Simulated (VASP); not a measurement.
PbF2: single point with PBE+D3(BJ)

The system is PbF2.

```
Pb F
1.0
     0.00000    3.01440    2.92530
     3.01440    0.00000    2.92530
     3.01440    3.01440    0.00000
Pb F
1 2
Direct
  0.00000 0.00000 0.00000
  0.25000 0.25000 0.25000
  0.75000 0.75000 0.75000
```

This cell differs from its parent crystal: strain +0.015 along x and y, -0.015 along z.

```json
{"Program": "VASP 6.6.1", "Task": "single point", "Functional": "PBE", "Dispersion": "D3(BJ)", "Potentials or basis": "VASP PAW PBE potentials, release 64 (Pb_d, F)", "Cutoff": "520 eV", "k mesh": "8 × 8 × 8", "Occupations": "gaussian, width 0.05 eV", "Spin": "no spin polarisation", "Dipole correction": "no", "Further INCAR settings": "ALGO = Normal; EDIFF = 1e-06; NBANDS = 21"}
```

The pressure is -0.4 GPa and the band gap on the k mesh is 4.31 eV (least direct gap 4.53 eV). The dispersion energy per atom is -0.150 eV.

Stress tensor (GPa, compression positive):
```
-0.97  0.00  0.00
 0.00 -0.97  0.00
 0.00  0.00  0.60
```

Levels at points of the mesh, in eV from the valence-band top:
```csv
k point,band 11,band 12,band 13,band 14,band 15,band 16,band 17,band 18
"(0.00, 0.00, 0.00)",-2.37,-1.97,-1.97,-1.77,6.60,6.74,6.74,10.53
"(0.50, 0.00, 0.00)",-2.54,-2.09,-2.05,-0.08,4.96,7.52,7.57,13.13
"(0.50, 0.50, 0.00)",-1.53,-1.53,-1.40,-0.31,4.31,7.74,7.74,8.96
"(0.50, 0.00, 0.50)",-1.55,-1.53,-1.41,-0.15,4.38,7.67,7.88,8.94
```

Wall time 21 s on 1 thread of Intel(R) Xeon(R) 6975P-C (Granite Rapids), with other jobs on the host, peak memory 0.22 GiB.

Caveat: the cell differs from its parent crystal (strain +0.015 along x and y, -0.015 along z); spin-orbit coupling is left out, which moves the levels of the heavy elements. A k mesh can miss the band edges.
